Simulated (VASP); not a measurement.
Input of a VASP 6.6.1 run:

Contents of INCAR:

```
PREC = Accurate ; ENCUT = 600
EDIFF = 1E-6 ; ISMEAR = 0
SIGMA = 0.1 ; LREAL = False
LASPH = True ; NELM = 80
ALGO = Normal ; ISIF = 3
LWAVE = False ; LCHARG = False
GGA = PE ; IBRION = 2
NSW = 100 ; EDIFFG = -0.01
```

Contents of KPOINTS:

```
Automatic mesh
0
Gamma
  8 8 8
```

The input POSCAR:

```
Ge5As
1.0
    0.0000000000      4.6750855629      4.6750855629
    4.6750855629      0.0000000000      4.6750855629
    4.6750855629      4.6750855629      0.0000000000
Ge As
5 1
Direct
    0.5000000000      0.5000000000      0.5000000000
    0.0984069581      0.7047791258      0.0984069581
    0.0984069581      0.0984069581      0.0984069581
    0.7047791258      0.0984069581      0.0984069581
    0.0984069581      0.0984069581      0.7047791258
    0.2500000000      0.2500000000      0.2500000000
```

Potentials or basis: VASP PAW PBE potentials, release 64 (Ge_d, As).

Launch:

```sh
$ cat potpaw_PBE.64/Ge_d/POTCAR potpaw_PBE.64/As/POTCAR > POTCAR
$ mpirun -np 1 vasp_std > vasp.out
```

(1) Estimate the band gap on the k mesh.

(2) What does it give for the relaxed cell?

Results:

(1) zero (an odd number of electrons rules out a gap without spin polarisation).

(2) a = 6.612 Å, b = 6.612 Å, c = 6.612 Å, α = 60.00°, β = 60.00°, γ = 60.00°.

Caveat: an odd number of electrons without spin polarisation forces a metal; a magnetic or distorted state may lie lower.

The PBE cell relaxation behind this (6 atoms in its input) took 5.7 min (wall time) on one MPI rank of Intel Xeon 6975P-C (Granite Rapids). The host was shared with other jobs, which can slow a run.
